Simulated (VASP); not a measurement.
# Cs (Pm-3m) in VASP: relaxation of cell and atoms with PBEsol

Aim: the relaxation of cell and atoms of Cs with PBEsol.

All numbers are computed with VASP 6.6.1; they aren't measurements. Logs are shortened: lines on timing, memory, paths and dates and some standing lists are left out, and cuts for length are marked.

## (1) The cell of the first run

Symmetry: Pm-3m, No. 221, cubic system. The conventional cell has a = 4.970 Å, b = 4.970 Å, c = 4.970 Å, α = 90.00°, β = 90.00°, γ = 90.00°.

This isn't the form of Cs at room conditions, which is bcc.

## (2) Relaxation of cell and atoms, PBEsol

The input, INCAR:

```
SYSTEM = Cs
PREC = Accurate
ENCUT = 500
EDIFF = 1E-7
ISMEAR = 0
SIGMA = 0.05
LREAL = .FALSE.
LASPH = .TRUE.
NELM = 120
ALGO = Normal
ISIF = 3
LWAVE = .FALSE.
LCHARG = .FALSE.
GGA = PS
IBRION = 2
NSW = 80
EDIFFG = -0.01
GGA_COMPAT = .FALSE.
NELMIN = 4
```

The input, KPOINTS:

```
Automatic mesh
0
G
  5 5 5
  0 0 0
```

The input, POSCAR:

```
Cs
1.0
    4.9700000000      0.0000000000      0.0000000000
    0.0000000000      4.9700000000      0.0000000000
    0.0000000000      0.0000000000      4.9700000000
Cs
1
Direct
    0.0000000000      0.0000000000      0.0000000000
```

Potentials or basis: VASP PAW PBE potentials, release 64 (Cs_sv).

On the command line:

```bash
cat potpaw_PBE.64/Cs_sv/POTCAR > POTCAR
mpirun -np 1 vasp_std > vasp.out
```

OUTCAR:

```text
SYSTEM = Cs
   PREC = Accurate
   ENCUT = 500
   EDIFF = 1E-7
   ISMEAR = 0
   LREAL = .FALSE.
   LASPH = .TRUE.
   NELM = 120
   ISIF = 3
   GGA = PS
   IBRION = 2
   NSW = 80
   EDIFFG = -0.01
   NELMIN = 4

 ion  position               nearest neighbor table
   1  0.000  0.000  0.000-

  LATTYP: Found a simple cubic cell.
 ALAT       =     4.9700000000

  Lattice vectors:

 A1 = (   4.9700000000,   0.0000000000,   0.0000000000)
 A2 = (   0.0000000000,   4.9700000000,   0.0000000000)
 A3 = (   0.0000000000,   0.0000000000,   4.9700000000)

Analysis of symmetry for initial positions (statically):
=====================================================================
 Subroutine PRICEL returns:
 Original cell was already a primitive cell.

 Routine SETGRP: Setting up the symmetry group for a
 simple cubic supercell.

 Subroutine GETGRP returns: Found 48 space group operations
 (whereof 48 operations were pure point group operations)
 out of a pool of 48 trial point group operations.

The static configuration has the point symmetry O_h .

Analysis of symmetry for dynamics (positions and initial velocities):
=====================================================================
 Subroutine PRICEL returns:
 Original cell was already a primitive cell.

 Routine SETGRP: Setting up the symmetry group for a
 simple cubic supercell.

 Subroutine GETGRP returns: Found 48 space group operations
 (whereof 48 operations were pure point group operations)
 out of a pool of 48 trial point group operations.

The dynamic configuration has the point symmetry O_h .

 Subroutine INISYM returns: Found 48 space group operations
 (whereof 48 operations are pure point group operations),
 and found     1 'primitive' translations

----------------------------------------------------------------------------------------

                                     Primitive cell

  volume of cell :     122.7635

  direct lattice vectors                    reciprocal lattice vectors
     4.970000000  0.000000000  0.000000000     0.201207243  0.000000000  0.000000000
     0.000000000  4.970000000  0.000000000     0.000000000  0.201207243  0.000000000
     0.000000000  0.000000000  4.970000000     0.000000000  0.000000000  0.201207243

  length of vectors
     4.970000000  4.970000000  4.970000000     0.201207243  0.201207243  0.201207243

  position of ions in fractional coordinates (direct lattice)
     0.000000000  0.000000000  0.000000000

  ion indices of the primitive-cell ions
   primitive index   ion index
                 1           1

----------------------------------------------------------------------------------------

 KPOINTS: Automatic mesh

Automatic generation of k-mesh.
 Grid dimensions read from file:
 generate k-points for:    5    5    5

 Generating k-lattice:

  Cartesian coordinates                     Fractional coordinates (reciprocal lattice)
     0.040241449  0.000000000  0.000000000     0.200000000  0.000000000  0.000000000
     0.000000000  0.040241449  0.000000000     0.000000000  0.200000000  0.000000000
     0.000000000  0.000000000  0.040241449     0.000000000  0.000000000  0.200000000

  Length of vectors
     0.040241449  0.040241449  0.040241449

  Shift w.r.t. Gamma in fractional coordinates (k-lattice)
     0.000000000  0.000000000  0.000000000

 Subroutine IBZKPT returns following result:
 ===========================================

 Found     10 irreducible k-points:

 Following reciprocal coordinates:
            Coordinates               Weight
  0.000000  0.000000  0.000000      1.000000
  0.200000  0.000000  0.000000      6.000000
  0.400000  0.000000  0.000000      6.000000
  0.200000  0.200000  0.000000     12.000000
  0.400000  0.200000  0.000000     24.000000
  0.400000  0.400000  0.000000     12.000000
  0.200000  0.200000  0.200000      8.000000
  0.400000  0.200000  0.200000     24.000000
  0.400000  0.400000  0.200000     24.000000
  0.400000  0.400000  0.400000      8.000000
   k-points           NKPTS =     10   k-points in BZ     NKDIM =     10   number of bands    NBANDS=      8
   number of dos      NEDOS =    301   number of ions     NIONS =      1
   total plane-waves  NPLWV =  46656
   dimension x,y,z NGX =    36 NGY =   36 NGZ =   36
   dimension x,y,z NGXF=    72 NGYF=   72 NGZF=   72
   ions per type =               1
   NGX,Y,Z   is equivalent  to a cutoff of  12.04, 12.04, 12.04 a.u.
   NGXF,Y,Z  is equivalent  to a cutoff of  24.08, 24.08, 24.08 a.u.
 SYSTEM =  Cs
   PREC   = accura    normal or accurate (medium, high low for compatibility)
   ISTART =      0    job   : 0-new  1-cont  2-samecut
   ICHARG =      2    charge: 1-file 2-atom 10-const
   ISPIN  =      1    spin polarized calculation?
   LNONCOLLINEAR =      F non collinear calculations
   LSORBIT =      F    spin-orbit coupling
   LASPH  =      T    aspherical Exc in radial PAW
   ENCUT  =  500.0 eV  36.75 Ry    6.06 a.u.   9.06  9.06  9.06*2*pi/ulx,y,z
   NELM   =    120;   NELMIN=  4; NELMDL= -5     # of ELM steps
   EDIFF  = 0.1E-06   stopping-criterion for ELM
   LREAL  =      F    real-space projection
   EDIFFG = -.1E-01   stopping-criterion for IOM
   NSW    =     80    number of steps for IOM
   IBRION =      2    ionic relax: 0-MD 1-quasi-New 2-CG
   NFREE  =      1    steps in history (QN), initial steepest desc. (CG)
   ISIF   =      3    stress and relaxation
   ISYM   =      2    0-nonsym 1-usesym 2-fastsym
   POTIM  = 0.5000    time-step for ionic-motion
   TEBEG  =    0.0;   TEEND  =   0.0 temperature during run
   PSTRESS=    0.0 pullay stress
   NELECT =       9.0000    total number of electrons
   NUPDOWN=      -1.0000    fix difference up-down
   EMIN   =  10.00;   EMAX   =-10.00  energy-range for DOS
   EFERMI =   0.00;   METHOD = LEGACY
   ISMEAR =     0;   SIGMA  =   0.05  broadening in eV -4-tet -1-fermi 0-gaus
   EFERMI_NEDOS =   21; number of points for ismear=-14 and -15
   IALGO  =     38    algorithm
   IMIX   =      4    mixing-type and parameters
     AMIX     =   0.40;   BMIX     =  1.00
     AMIX_MAG =   1.60;   BMIX_MAG =  1.00
  volume/ion in A,a.u.               =     122.76       828.45
  Fermi-wavevector in a.u.,A,eV,Ry     =   0.685171  1.294786  6.387391  0.469460
  Thomas-Fermi vector in A             =   1.765036
   LORBIT       =      0    0 simple, 1 ext, 2 COOP (PROOUT), +10 PAW based schemes
   GGA     = PS    functional components
   LHFCALC =     F    Hartree Fock is set to
   AEXX    =    0.0000 exact exchange contribution
   IVDW    =     0    specifies the selected vdW correction
   LEPSILON=     F    determine dielectric tensor
   LRPA    =     F    only Hartree local field effects (RPA)
 conjugate gradient relaxation of ions
 non-spin polarized calculation
 Gauss-broadening in eV      SIGMA  =   0.05
  energy-cutoff  :      500.00
  volume of cell :      122.76
 maximum number of plane-waves:      3127
   NGX = 19   NGY = 19   NGZ = 19

--------------------------------------- Ionic step        1  -------------------------------------------

 number of electron       8.9999996 magnetization

 Free energy of the ion-electron system (eV)
  ---------------------------------------------------
  ext. energy  EPLUGINS =         0.00000000
  ---------------------------------------------------
  free energy    TOTEN  =        -0.83280950 eV

  energy without entropy =       -0.82869541  energy(sigma->0) =       -0.83075246

------------------------ aborting loop because EDIFF is reached ----------------------------------------

  FORCE on cell =-STRESS in cart. coord.  units (eV):
  Direction    XX          YY          ZZ          XY          YZ          ZX
  --------------------------------------------------------------------------------------
  -------------------------------------------------------------------------------------
  Total       -0.0304458     -0.0304458     -0.0304458      0.0000000      0.0000000      0.0000000
  in kB       -0.3973458     -0.3973458     -0.3973458      0.0000000      0.0000000      0.0000000
  external PRESSURE =      -0.3973458 kB  Pullay stress =       0.0000000 kB

 VOLUME and BASIS-vectors are now :
 -----------------------------------------------------------------------------
  energy-cutoff  :      500.00
  volume of cell :      122.76
      direct lattice vectors                 reciprocal lattice vectors
     4.970000000  0.000000000  0.000000000     0.201207243  0.000000000  0.000000000
     0.000000000  4.970000000  0.000000000     0.000000000  0.201207243  0.000000000
     0.000000000  0.000000000  4.970000000     0.000000000  0.000000000  0.201207243
[... 36 lines left out ...]
 POSITION                                       TOTAL-FORCE (eV/Angst)
 -----------------------------------------------------------------------------------
      0.00000      0.00000      0.00000         0.000000      0.000000      0.000000
 -----------------------------------------------------------------------------------
    total drift:                                0.000000      0.000000     -0.000000

  FREE ENERGIE OF THE ION-ELECTRON SYSTEM (eV)
  ---------------------------------------------------
  free  energy   TOTEN  =        -0.8329318822 eV

  energy  without entropy=       -0.8288177938  energy(sigma->0) =       -0.83087484

--------------------------------------- Ionic step        3  -------------------------------------------

 number of electron       8.9999998 magnetization

 Free energy of the ion-electron system (eV)
  ---------------------------------------------------
  ext. energy  EPLUGINS =         0.00000000
  ---------------------------------------------------
  free energy    TOTEN  =        -0.83315641 eV

  energy without entropy =       -0.82904232  energy(sigma->0) =       -0.83109936

 E-fermi :   0.3027     XC(G=0):  -5.3454

 val. band max:        0.0696041717   @ k =   0.4000   0.2000   0.0000
 cond. band min:       0.3289114493   @ k =   0.4000   0.2000   0.2000
 fundamental gap:      0.2593072776
 Fermi energy:         0.3026921404

 k-point     1 :       0.0000    0.0000    0.0000
  band No.  band energies     occupation
      1     -23.7322      2.00000
      2     -10.4321      2.00000
      3     -10.4321      2.00000
      4     -10.4321      2.00000
      5      -1.3511      2.00000
      6       1.6201      0.00000
      7       1.6201      0.00000
      8       4.6598      0.00000

 k-point     2 :       0.2000    0.0000    0.0000
  band No.  band energies     occupation
      1     -23.7295      2.00000
      2     -10.4985      2.00000
      3     -10.4264      2.00000
      4     -10.4264      2.00000
      5      -1.0274      2.00000
      6       1.6558      0.00000
      7       1.7480      0.00000
      8       3.8733      0.00000
[... 108 lines left out ...]
 POSITION                                       TOTAL-FORCE (eV/Angst)
 -----------------------------------------------------------------------------------
      0.00000      0.00000      0.00000         0.000000      0.000000      0.000000
 -----------------------------------------------------------------------------------
    total drift:                                0.000000      0.000000     -0.000000

  FREE ENERGIE OF THE ION-ELECTRON SYSTEM (eV)
  ---------------------------------------------------
  free  energy   TOTEN  =        -0.8331564092 eV

  energy  without entropy=       -0.8290423207  energy(sigma->0) =       -0.83109936

 reached required accuracy - stopping structural energy minimisation
```

It took 14 s on 1 thread of Intel Xeon 8481C, shared host; peak memory 0.2 GiB.

Results:

```
Free energy                           : -0.8332 eV
Relaxed volume                        : 120.61 Å³/atom
Relaxed cell                          : a = 4.941 Å, b = 4.941 Å, c = 4.941 Å, α = 90.00°, β = 90.00°, γ = 90.00°
Space group after relaxing (to 0.1 Å) : Pm-3m (No. 221)
Energy gained by relaxing             : 0.3 meV/atom
Ionic steps                           : 3
Pressure after relaxing               : 0.0 GPa
Band gap on the k mesh                : zero (an odd number of electrons rules out a gap without spin polarisation)
```

Step by step:
| step | energy change (eV) | largest force (eV/Å) | pressure (GPa) | volume (Å³) |
| --- | --- | --- | --- | --- |
| 1 | 0.0000 | 0.0000 | -0.04 | 122.76 |
| 2 | -0.0001 | 0.0000 | -0.03 | 122.22 |
| 3 | -0.0003 | 0.0000 | -0.01 | 120.61 |

Final structure:
```yaml
crystal:
  lattice:
    - [4.94080, 0.00000, 0.00000]
    - [0.00000, 4.94080, 0.00000]
    - [0.00000, 0.00000, 4.94080]
  atoms:
    - { symbol: Cs, position: [0.00000, 0.00000, 0.00000] }
```

Levels at points of the mesh, in eV from the Fermi level:
```csv
k point,band 3,band 4,band 5,band 6,band 7,band 8
"(0.00, 0.00, 0.00)",-10.73,-10.73,-1.65,1.32,1.32,4.36
```

Caveat: the PAW data sets were made with another functional, which shifts forces and pressure a little; spin-orbit coupling is left out, which moves the levels of the heavy elements.

The gap in the log of VASP goes by the Fermi energy; the results here count the filled bands.